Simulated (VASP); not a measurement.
**CuI: single point with PBEsol**

CuI:

```
Cu I
1.0
     0.00000    2.96932    2.96932
     2.96932    0.00000    2.96932
     2.96932    2.96932    0.00000
Cu I
1 1
Cartesian
  0.0000 0.0000 0.0000
  1.4847 1.4847 1.4847
```

| Quantity | Value |
| --- | --- |
| Program | VASP 6.6.1 |
| Task | single point |
| Functional | PBEsol |
| Potentials or basis | VASP PAW PBE potentials, release 64 (Cu, I) |
| Cutoff | 600 eV |
| k mesh | 8 × 8 × 8 |
| Occupations | gaussian, width 0.02 eV |
| Spin | no spin polarisation |

```json
{
 "Pressure": "0.5 GPa",
 "Band gap on the k mesh": "1.20 eV"
}
```

Levels at points of the mesh, in eV from the valence-band top:
| k point | band 7 | band 8 | band 9 | band 10 | band 11 | band 12 |
| --- | --- | --- | --- | --- | --- | --- |
| (0.00, 0.00, 0.00) | 0.00 | 0.00 | 0.00 | 1.20 | 4.76 | 4.76 |
| (0.50, 0.00, 0.00) | -2.07 | -0.82 | -0.82 | 2.13 | 5.31 | 5.31 |
| (0.50, 0.50, 0.00) | -2.05 | -1.75 | -1.75 | 2.48 | 2.81 | 9.52 |

It took 39 s on 1 thread of AMD EPYC 7R13 Processor (Zen 3) (shared host), peak memory 0.19 GiB.

Caveat: the PAW data sets were made with another functional, which shifts forces and pressure a little; spin-orbit coupling is left out, which moves the levels of the heavy elements.
